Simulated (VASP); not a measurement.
# WS2 (P6_3/mmc) in VASP: a series of runs

Aim: see how the results for WS2 move with the level of theory and the settings. Levels: PBEsol, r2SCAN+rVV10. Tasks: single point, relaxation of cell and atoms.

All numbers are computed with VASP 6.6.1; they aren't measurements. Logs are shortened: lines on timing, memory, paths and dates and some standing lists are left out, and cuts for length are marked.

## (1) The cell of the first run

The structure is hexagonal, space group P6_3/mmc (No. 194). The conventional cell has a = 3.146 Å, b = 3.146 Å, c = 12.704 Å, α = 90.00°, β = 90.00°, γ = 120.00°. W (site symmetry -6m2) has 6 S at 2.40 Å and 6 W at 3.15 Å within 3.2 Å. Within 3.2 Å of S (site symmetry 3m) lie 3 W at 2.40 Å and 7 S at 3.14 to 3.15 Å.

## (2) Single point, PBEsol

Input file INCAR:

```
ALGO     = Normal         # electronic algorithm
EDIFF    = 1E-6           # SCF threshold, eV
ENCUT    = 520            # plane-wave cutoff, eV
GGA      = PS             # functional
ISIF     = 2              # what is computed and relaxed
ISMEAR   = -1             # smearing method
LASPH    = True           # aspherical terms in the spheres
LCHARG   = False          # write CHGCAR
LREAL    = False          # projectors in reciprocal space
LWAVE    = False          # write WAVECAR
NBANDS   = 35             # bands
NELM     = 60             # most SCF steps
PREC     = Accurate       # precision mode
SIGMA    = 0.03           # smearing width, eV
```

Input file KPOINTS:

```
k-points
0
Gamma
  9 9 2
```

Input file POSCAR:

```
WS2
1.0
    3.1460730517      0.0000000000      0.0000000000
   -1.5730365259      2.7245791849      0.0000000000
    0.0000000000      0.0000000000     12.7041768012
W S
2 4
Direct
    0.3333333333      0.6666666667      0.2500000000
    0.6666666667      0.3333333333      0.7500000000
    0.3333333333      0.6666666667      0.6265930283
    0.6666666667      0.3333333333      0.1265930283
    0.3333333333      0.6666666667      0.8734069717
    0.6666666667      0.3333333333      0.3734069717
```

Potentials or basis: VASP PAW PBE potentials, release 64 (W_sv, S).

Run with:

```bash
$ cat potpaw_PBE.64/W_sv/POTCAR potpaw_PBE.64/S/POTCAR > POTCAR
$ mpirun -np 1 vasp_std > vasp.out
```

OUTCAR:

```text
EDIFF = 1E-6
   ENCUT = 520
   GGA = PS
   ISIF = 2
   ISMEAR = -1
   LASPH = True
   LREAL = False
   NELM = 60
   PREC = Accurate

 ion  position               nearest neighbor table
   1  0.333  0.667  0.250-   4 2.40   6 2.40   4 2.40   6 2.40   4 2.40   6 2.40
   2  0.667  0.333  0.750-   3 2.40   5 2.40   3 2.40   5 2.40   3 2.40   5 2.40
   3  0.333  0.667  0.627-   2 2.40   2 2.40   2 2.40
   4  0.667  0.333  0.127-   1 2.40   1 2.40   1 2.40
   5  0.333  0.667  0.873-   2 2.40   2 2.40   2 2.40
   6  0.667  0.333  0.373-   1 2.40   1 2.40   1 2.40

  LATTYP: Found a hexagonal cell.
 ALAT       =     3.1460730517
 C/A-ratio  =     4.0381061064

  Lattice vectors:

 A1 = (   3.1460730517,   0.0000000000,   0.0000000000)
 A2 = (  -1.5730365259,   2.7245791849,   0.0000000000)
 A3 = (   0.0000000000,   0.0000000000,  12.7041768012)

Analysis of symmetry for initial positions (statically):
=====================================================================
 Subroutine PRICEL returns:
 Original cell was already a primitive cell.

 Routine SETGRP: Setting up the symmetry group for a
 hexagonal supercell.

 Subroutine GETGRP returns: Found 24 space group operations
 (whereof 12 operations were pure point group operations)
 out of a pool of 24 trial point group operations.

The static configuration has the point symmetry D_3d.
 The point group associated with its full space group is D_6h.

Analysis of symmetry for dynamics (positions and initial velocities):
=====================================================================
 Subroutine PRICEL returns:
 Original cell was already a primitive cell.

 Routine SETGRP: Setting up the symmetry group for a
 hexagonal supercell.

 Subroutine GETGRP returns: Found 24 space group operations
 (whereof 12 operations were pure point group operations)
 out of a pool of 24 trial point group operations.

The dynamic configuration has the point symmetry D_3d.
 The point group associated with its full space group is D_6h.

 Subroutine INISYM returns: Found 24 space group operations
 (whereof 12 operations are pure point group operations),
 and found     1 'primitive' translations

----------------------------------------------------------------------------------------

                                     Primitive cell

  volume of cell :     108.8967

  direct lattice vectors                    reciprocal lattice vectors
     3.146073052  0.000000000  0.000000000     0.317856573  0.183514578  0.000000000
    -1.573036526  2.724579185  0.000000000     0.000000000  0.367029156  0.000000000
     0.000000000  0.000000000 12.704176801     0.000000000  0.000000000  0.078714270

  length of vectors
     3.146073052  3.146073052 12.704176801     0.367029156  0.367029156  0.078714270

  position of ions in fractional coordinates (direct lattice)
     0.333333333  0.666666667  0.250000000
     0.666666667  0.333333333  0.750000000
     0.333333333  0.666666667  0.626593028
     0.666666667  0.333333333  0.126593028
     0.333333333  0.666666667  0.873406972
     0.666666667  0.333333333  0.373406972

  ion indices of the primitive-cell ions
   primitive index   ion index
                 1           1
                 2           2
                 3           3
                 4           4
                 5           5
                 6           6

----------------------------------------------------------------------------------------

 KPOINTS: k-points

Automatic generation of k-mesh.
 Grid dimensions read from file:
 generate k-points for:    9    9    2

 Generating k-lattice:

  Cartesian coordinates                     Fractional coordinates (reciprocal lattice)
     0.035317397  0.020390509  0.000000000     0.111111111  0.000000000  0.000000000
     0.000000000  0.040781017  0.000000000     0.000000000  0.111111111  0.000000000
     0.000000000  0.000000000  0.039357135     0.000000000  0.000000000  0.500000000

  Length of vectors
     0.040781017  0.040781017  0.039357135

  Shift w.r.t. Gamma in fractional coordinates (k-lattice)
     0.000000000  0.000000000  0.000000000

 Subroutine IBZKPT returns following result:
 ===========================================

 Found     24 irreducible k-points:

 Following reciprocal coordinates:
            Coordinates               Weight
  0.000000  0.000000  0.000000      1.000000
  0.111111  0.000000  0.000000      6.000000
  0.222222  0.000000  0.000000      6.000000
  0.333333  0.000000  0.000000      6.000000
  0.444444  0.000000  0.000000      6.000000
  0.111111  0.111111  0.000000      6.000000
[... 16 lines left out ...]
  0.333333  0.222222  0.500000     12.000000
  0.333333  0.333333  0.500000      2.000000
   k-points           NKPTS =     24   k-points in BZ     NKDIM =     24   number of bands    NBANDS=     35
   number of dos      NEDOS =    301   number of ions     NIONS =      6
   total plane-waves  NPLWV =  55296
   dimension x,y,z NGX =    24 NGY =   24 NGZ =   96
   dimension x,y,z NGXF=    48 NGYF=   48 NGZF=  192
   ions per type =               2   4
   NGX,Y,Z   is equivalent  to a cutoff of  12.68, 12.68, 12.56 a.u.
   NGXF,Y,Z  is equivalent  to a cutoff of  25.36, 25.36, 25.12 a.u.
 SYSTEM =  unknown system
   PREC   = accura    normal or accurate (medium, high low for compatibility)
   ISTART =      0    job   : 0-new  1-cont  2-samecut
   ICHARG =      2    charge: 1-file 2-atom 10-const
   ISPIN  =      1    spin polarized calculation?
   LNONCOLLINEAR =      F non collinear calculations
   LSORBIT =      F    spin-orbit coupling
   LASPH  =      T    aspherical Exc in radial PAW
   ENCUT  =  520.0 eV  38.22 Ry    6.18 a.u.   5.85  5.85 23.62*2*pi/ulx,y,z
   NELM   =     60;   NELMIN=  2; NELMDL= -5     # of ELM steps
   EDIFF  = 0.1E-05   stopping-criterion for ELM
   LREAL  =      F    real-space projection
   EDIFFG = 0.1E-04   stopping-criterion for IOM
   NSW    =      0    number of steps for IOM
   IBRION =     -1    ionic relax: 0-MD 1-quasi-New 2-CG
   NFREE  =      0    steps in history (QN), initial steepest desc. (CG)
   ISIF   =      2    stress and relaxation
   ISYM   =      2    0-nonsym 1-usesym 2-fastsym
   POTIM  = 0.5000    time-step for ionic-motion
   TEBEG  =    0.0;   TEEND  =   0.0 temperature during run
   PSTRESS=    0.0 pullay stress
   NELECT =      52.0000    total number of electrons
   NUPDOWN=      -1.0000    fix difference up-down
   EMIN   =  10.00;   EMAX   =-10.00  energy-range for DOS
   EFERMI =   0.00;   METHOD = LEGACY
   ISMEAR =    -1;   SIGMA  =   0.03  broadening in eV -4-tet -1-fermi 0-gaus
   EFERMI_NEDOS =   21; number of points for ismear=-14 and -15
   IALGO  =     38    algorithm
   IMIX   =      4    mixing-type and parameters
     AMIX     =   0.40;   BMIX     =  1.00
     AMIX_MAG =   1.60;   BMIX_MAG =  1.00
  volume/ion in A,a.u.               =      18.15       122.48
  Fermi-wavevector in a.u.,A,eV,Ry     =   1.279591  2.418076 22.277526  1.637352
  Thomas-Fermi vector in A             =   2.412067
   LORBIT       =      0    0 simple, 1 ext, 2 COOP (PROOUT), +10 PAW based schemes
   GGA     = PS    functional components
   LHFCALC =     F    Hartree Fock is set to
   AEXX    =    0.0000 exact exchange contribution
   IVDW    =     0    specifies the selected vdW correction
   LEPSILON=     F    determine dielectric tensor
   LRPA    =     F    only Hartree local field effects (RPA)
 non-spin polarized calculation
  energy-cutoff  :      520.00
  volume of cell :      108.90
 maximum number of plane-waves:      2957
 NGX is ok and might be reduce to    24
   NGX = 11   NGY = 11   NGZ = 47

 number of electron      51.9999989 magnetization

 Free energy of the ion-electron system (eV)
  ---------------------------------------------------
  ext. energy  EPLUGINS =         0.00000000
  ---------------------------------------------------
  free energy    TOTEN  =       -50.55370715 eV

  energy without entropy =      -50.55370715  energy(sigma->0) =      -50.55370715

 E-fermi :   7.5341     XC(G=0): -10.9375

 val. band max:        6.9547835396   @ k =   0.0000   0.0000   0.0000
 cond. band min:       8.1768070454   @ k =   0.2222   0.1111   0.0000
 fundamental gap:      1.2220235057
 Fermi energy:         7.5340939509

 k-point     1 :       0.0000    0.0000    0.0000
  band No.  band energies     occupation
      1     -67.4630      2.00000
      2     -67.4629      2.00000
      3     -31.7411      2.00000
      4     -31.7411      2.00000
      5     -31.5466      2.00000
      6     -31.5466      2.00000
[... 27 lines left out ...]
     34       9.6583      0.00000
     35      11.8133      0.00000

 k-point     2 :       0.1111    0.0000    0.0000
  band No.  band energies     occupation
      1     -67.4606      2.00000
      2     -67.4606      2.00000
      3     -31.7329      2.00000
      4     -31.7329      2.00000
      5     -31.5922      2.00000
      6     -31.5922      2.00000
[... 27 lines left out ...]
     34       9.8270      0.00000
     35      12.7176      0.00000

 k-point     3 :       0.2222    0.0000    0.0000
  band No.  band energies     occupation
      1     -67.4547      2.00000
      2     -67.4546      2.00000
      3     -31.7119      2.00000
      4     -31.7119      2.00000
      5     -31.7060      2.00000
      6     -31.7060      2.00000
[... 27 lines left out ...]
     34      10.5881      0.00000
     35      13.7571      0.00000
[... 723 lines left out ...]
 k-point    23 :       0.3333    0.2222    0.5000
  band No.  band energies     occupation
      1     -67.4416      2.00000
      2     -67.4416      2.00000
      3     -31.8691      2.00000
      4     -31.8691      2.00000
      5     -31.7255      2.00000
      6     -31.7255      2.00000
[... 27 lines left out ...]
     34      11.6997      0.00000
     35      12.9546      0.00000

 k-point    24 :       0.3333    0.3333    0.5000
  band No.  band energies     occupation
      1     -67.4404      2.00000
      2     -67.4404      2.00000
      3     -31.8299      2.00000
      4     -31.8299      2.00000
      5     -31.7924      2.00000
      6     -31.7924      2.00000
[... 27 lines left out ...]
     34      12.0066      0.00000
     35      13.4241      0.00000

------------------------ aborting loop because EDIFF is reached ----------------------------------------

  FORCE on cell =-STRESS in cart. coord.  units (eV):
  Direction    XX          YY          ZZ          XY          YZ          ZX
  --------------------------------------------------------------------------------------
  -------------------------------------------------------------------------------------
  Total        0.0696225      0.0696225      0.0778581     -0.0000000      0.0000000     -0.0000000
  in kB        1.0243426      1.0243426      1.1455124     -0.0000000      0.0000000     -0.0000000
  external PRESSURE =       1.0647325 kB  Pullay stress =       0.0000000 kB

 VOLUME and BASIS-vectors are now :
 -----------------------------------------------------------------------------
  energy-cutoff  :      520.00
  volume of cell :      108.90
      direct lattice vectors                 reciprocal lattice vectors
     3.146073052  0.000000000  0.000000000     0.317856573  0.183514578  0.000000000
    -1.573036526  2.724579185  0.000000000     0.000000000  0.367029156  0.000000000
     0.000000000  0.000000000 12.704176801     0.000000000  0.000000000  0.078714270

 POSITION                                       TOTAL-FORCE (eV/Angst)
 -----------------------------------------------------------------------------------
     -0.00000      1.81639      3.17604         0.000000      0.000000     -0.000000
      1.57304      0.90819      9.52813         0.000000     -0.000000     -0.000000
     -0.00000      1.81639      7.96035        -0.000000      0.000000     -0.017885
      1.57304      0.90819      1.60826        -0.000000     -0.000000     -0.017885
     -0.00000      1.81639     11.09592         0.000000      0.000000      0.017885
      1.57304      0.90819      4.74383         0.000000     -0.000000      0.017885
 -----------------------------------------------------------------------------------
    total drift:                                0.000000     -0.000000      0.000000

  FREE ENERGIE OF THE ION-ELECTRON SYSTEM (eV)
  ---------------------------------------------------
  free  energy   TOTEN  =       -50.5537071499 eV

  energy  without entropy=      -50.5537071498  energy(sigma->0) =      -50.55370715
```

It took 1.7 min on 1 thread of Intel Xeon 8259CL, shared host; peak memory 0.26 GiB.

Results:

| Property | Result |
| --- | --- |
| Free energy | -50.5537 eV |
| Pressure | 0.1 GPa |
| Largest force | 0.018 eV/Å |
| Band gap on the k mesh | 1.22 eV (least direct gap 1.87 eV) |

Forces in eV/Å, atoms in the order of the input:
```
W    0.000  0.000  0.000
W    0.000  0.000  0.000
S    0.000  0.000 -0.018
S    0.000  0.000 -0.018
S    0.000  0.000  0.018
S    0.000  0.000  0.018
```

Levels at points of the mesh, in eV from the valence-band top:
| k point | band 22 | band 23 | band 24 | band 25 | band 26 | band 27 | band 28 | band 29 | band 30 | band 31 |
| --- | --- | --- | --- | --- | --- | --- | --- | --- | --- | --- |
| (0.00, 0.00, 0.00) | -2.07 | -2.07 | -1.65 | -1.12 | 0.00 | 2.47 | 2.47 | 2.47 | 2.47 | 2.58 |
| (0.00, 0.00, 0.50) | -2.08 | -2.08 | -2.08 | -0.33 | -0.33 | 2.47 | 2.47 | 2.47 | 2.47 | 2.65 |

Caveat: the PAW data sets were made with another functional, which shifts forces and pressure a little; spin-orbit coupling is left out, which moves the levels of the heavy elements; this functional lacks dispersion, which binds layers or chains, so the pressure and a relaxed spacing across them are unreliable. A k mesh can miss the band edges.

## (3) Single point, r2SCAN+rVV10

Input file POSCAR:

```
WS2
1.0
    3.1699062243      0.0000000000      0.0000000000
   -1.5849531122      2.7452193178      0.0000000000
    0.0000000000      0.0000000000     12.4937017257
W S
2 4
Direct
    0.3333333333      0.6666666667      0.2500000000
    0.6666666667      0.3333333333      0.7500000000
    0.3333333333      0.6666666667      0.6249150454
    0.6666666667      0.3333333333      0.1249150454
    0.3333333333      0.6666666667      0.8750849546
    0.6666666667      0.3333333333      0.3750849546
```

Input file INCAR.step1:

```
SYSTEM = WS2
PREC = Accurate
ENCUT = 520
ISMEAR = -1
SIGMA = 0.03
LREAL = .False.
LASPH = .True.
NELM = 60
NBANDS = 35
GGA = PE
ALGO = Normal
EDIFF = 1E-4
LWAVE = .True.
LCHARG = .False.
```

Input file INCAR.step2:

```
SYSTEM = WS2
PREC = Accurate
ENCUT = 520
EDIFF = 1E-7
ISMEAR = -1
SIGMA = 0.03
LREAL = .False.
LASPH = .True.
NELM = 60
ALGO = Normal
ISIF = 2
LWAVE = .False.
LCHARG = .False.
METAGGA = R2SCAN
LMIXTAU = .True.
LUSE_VDW = .True.
IVDW_NL = 2
BPARAM = 11.95
CPARAM = 0.0093
NBANDS = 35
ISTART = 1
```

Input file KPOINTS:

```
Automatic mesh
0
Gamma
  12 12 2
  0 0 0
```

Potentials or basis: VASP PAW PBE potentials, release 64 (W_sv, S).

Run with:

```bash
$ cat potpaw_PBE.64/W_sv/POTCAR potpaw_PBE.64/S/POTCAR > POTCAR
$ cp INCAR.step1 INCAR
$ mpirun -np 1 vasp_std > vasp.out
$ cp INCAR.step2 INCAR
$ mpirun -np 1 vasp_std > vasp.out
```

It took 13 min on 1 thread of Intel Xeon 8259CL, shared host; peak memory 0.51 GiB.

Results (log left out):

* Free energy: -139.1903 eV
* Pressure: 0.4 GPa
* Largest force: 0.041 eV/Å
* Band gap on the k mesh: 1.15 eV (least direct gap 1.90 eV)

Forces on the atoms (eV/Å):
```
W    0.000  0.000  0.000
W    0.000  0.000  0.000
S    0.000  0.000 -0.041
S    0.000  0.000 -0.041
S    0.000  0.000  0.041
S    0.000  0.000  0.041
```

Stress tensor (GPa, compression positive):
```
0.47 0.00 0.00
0.00 0.47 0.00
0.00 0.00 0.31
```

Levels at points of the mesh, in eV from the valence-band top:
| k point | band 22 | band 23 | band 24 | band 25 | band 26 | band 27 | band 28 | band 29 | band 30 | band 31 |
| --- | --- | --- | --- | --- | --- | --- | --- | --- | --- | --- |
| (0.00, 0.00, 0.00) | -2.38 | -2.38 | -1.72 | -1.16 | 0.00 | 2.44 | 2.44 | 2.45 | 2.45 | 2.51 |
| (0.50, 0.00, 0.00) | -2.90 | -2.15 | -1.98 | -1.77 | -1.60 | 2.39 | 2.43 | 2.72 | 2.96 | 3.44 |
| (0.00, 0.00, 0.50) | -2.40 | -2.40 | -2.40 | -0.33 | -0.33 | 2.44 | 2.44 | 2.44 | 2.44 | 2.60 |
| (0.50, 0.00, 0.50) | -3.00 | -2.06 | -2.06 | -1.67 | -1.67 | 2.40 | 2.40 | 2.86 | 2.86 | 3.73 |

Caveat: the PAW data sets were made with another functional, which shifts forces and pressure a little; spin-orbit coupling is left out, which moves the levels of the heavy elements. A k mesh can miss the band edges.

[end of part 1 of 2]
